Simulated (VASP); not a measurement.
Wanted: the native input for a VASP 6.6.1 run.

- Task: single point
- Functional: PBEsol
- Potentials or basis: VASP PAW PBE potentials, release 64 (Mg, S)
- Cutoff: 600 eV
- k mesh: 4 × 4 × 4
- Occupations: gaussian, width 0.1 eV
- Spin: no spin polarisation
- Dipole correction: no
- Further INCAR settings: ALGO = Normal; EDIFF = 1e-06; NBANDS = 16

The structure of MgS lies in POSCAR:

```
MgS
1.0
    3.9798006499      0.0000000000      0.0000000000
    0.0000000000      5.6282880547      0.0000000000
    0.0000000000      0.0000000000      4.0164434989
Mg S
2 2
Direct
    0.0000000000      0.0000000000      0.0000000000
    0.5000000000      0.5000000000      0.5000000000
    0.0000000000      0.2500000000      0.5000000000
    0.5000000000      0.7500000000      0.0000000000
```

These files were run (other wordings do the same):

INCAR

```
ALGO = Normal
EDIFF = 1E-6
ENCUT = 600
GGA = PS
GGA_COMPAT = F
ISIF = 2
ISMEAR = 0
LASPH = T
LCHARG = F
LREAL = F
LWAVE = F
NBANDS = 16
NELM = 120
PREC = Accurate
SIGMA = 0.1
```

KPOINTS

```
k-points
0
Gamma
  4 4 4
```

Potentials or basis: VASP PAW PBE potentials, release 64 (Mg, S).

The run is started by

```bash
$ cat potpaw_PBE.64/Mg/POTCAR potpaw_PBE.64/S/POTCAR > POTCAR
$ mpirun -np 1 vasp_std > vasp.out
```

Results of the run:

```yaml
Pressure: 0.2 GPa
Largest_force: 0.058 eV/Å
Band_gap_on_the_k_mesh: 3.32 eV
```

Caveat: the PAW data sets were made with another functional, which shifts forces and pressure a little.

Wall time 26 s on 1 thread of Intel Xeon 8481C (shared host), peak memory 0.23 GiB.
